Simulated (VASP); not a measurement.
A run of VASP 6.6.1:

INCAR

```
SYSTEM = SbWN
PREC = Accurate ; ENCUT = 520
EDIFF = 1E-7 ; ISMEAR = 0
SIGMA = 0.1 ; LREAL = .FALSE.
LASPH = .TRUE. ; NELM = 100
ALGO = Fast ; ISIF = 2
LWAVE = .FALSE. ; LCHARG = .TRUE.
GGA = PE ; IVDW = 12
LELF = .TRUE. ; LVHAR = .TRUE.
NBANDS = 19
```

KPOINTS

```
regular mesh
0
G
  15 15 15
  0 0 0
```

The input POSCAR:

```
SbWN
1.0
    1.6951837796      0.9787148115      4.9716369928
   -1.6951837796      0.9787148115      4.9716369928
    0.0000000000     -1.9574296230      4.9716369928
Sb W N
1 1 1
Direct
    0.2310437419      0.2310437419      0.2310437419
    0.0432034029      0.0432034029      0.0432034029
    0.7257528553      0.7257528553      0.7257528553
```

Potentials or basis: VASP PAW PBE potentials, release 64 (Sb, W_sv, N).

Launch:

```bash
$ cat potpaw_PBE.64/Sb/POTCAR potpaw_PBE.64/W_sv/POTCAR potpaw_PBE.64/N/POTCAR > POTCAR
$ mpirun -np 1 vasp_std > vasp.out
```

Hardware: 1 thread of Intel(R) Xeon(R) 6975P-C (Granite Rapids), on a shared host.

Problem. How long does it take, and how much memory?

Solution. Run time: 5.4 min on 1 thread of Intel(R) Xeon(R) 6975P-C (Granite Rapids) (shared host), peak memory 0.52 GiB. Counts: scf iterations 16, k points 344.
